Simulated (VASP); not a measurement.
Wanted: the native input for a VASP 6.6.1 run.

```yaml
Task: single point
Functional: r2SCAN
Potentials_or_basis: VASP PAW PBE potentials, release 64 (Au)
Cutoff: 550 eV
k_mesh: 9 × 9 × 9
Occupations: fermi-dirac, width 0.1 eV
Spin: no spin polarisation
Dipole_correction: no
Further_INCAR_settings: ALGO = Normal; EDIFF = 1e-06; NBANDS = 12
```

Au:

```
Au
1.0
     0.00000    1.92174    1.92174
     1.92174    0.00000    1.92174
     1.92174    1.92174    0.00000
Au
1
Direct
  0.00000 0.00000 0.00000
```

These files were run (other wordings do the same):

POSCAR

```
Au
1.0
    0.0000000000      1.9217410252      1.9217410252
    1.9217410252      0.0000000000      1.9217410252
    1.9217410252      1.9217410252      0.0000000000
Au
1
Direct
    0.0000000000      0.0000000000      0.0000000000
```

INCAR.step1

```
  PREC = Accurate
  ENCUT = 550
  ISMEAR = -1
  SIGMA = 0.1
  LREAL = F
  LASPH = T
  NELM = 120
  NBANDS = 12
  GGA = PE
  ALGO = Normal
  EDIFF = 1E-5
  LWAVE = T
  LCHARG = F
  GGA_COMPAT = F
```

INCAR.step2

```
  PREC = Accurate
  ENCUT = 550
  EDIFF = 1E-6
  ISMEAR = -1
  SIGMA = 0.1
  LREAL = F
  LASPH = T
  NELM = 120
  ALGO = Normal
  ISIF = 2
  LWAVE = F
  LCHARG = F
  METAGGA = R2SCAN
  LMIXTAU = T
  NBANDS = 12
  ISTART = 1
  GGA_COMPAT = F
```

KPOINTS

```
Automatic mesh
0
Gamma
  9 9 9
```

Potentials or basis: VASP PAW PBE potentials, release 64 (Au).

Command:

```bash
$ cat potpaw_PBE.64/Au/POTCAR > POTCAR
$ cp INCAR.step1 INCAR
$ mpirun -np 1 vasp_std > vasp.out
$ cp INCAR.step2 INCAR
$ mpirun -np 1 vasp_std > vasp.out
```

It gave:

```
Pressure               : 61.3 GPa
Band gap on the k mesh : zero (an odd number of electrons rules out a gap without spin polarisation)
```

Caveat: the cell stands under pressure; the PAW data sets were made with another functional, which shifts forces and pressure a little; spin-orbit coupling is left out, which moves the levels of the heavy elements.

It took 17 s on 1 thread of Intel Xeon 8481C, with other jobs on the host, peak memory 0.15 GiB.
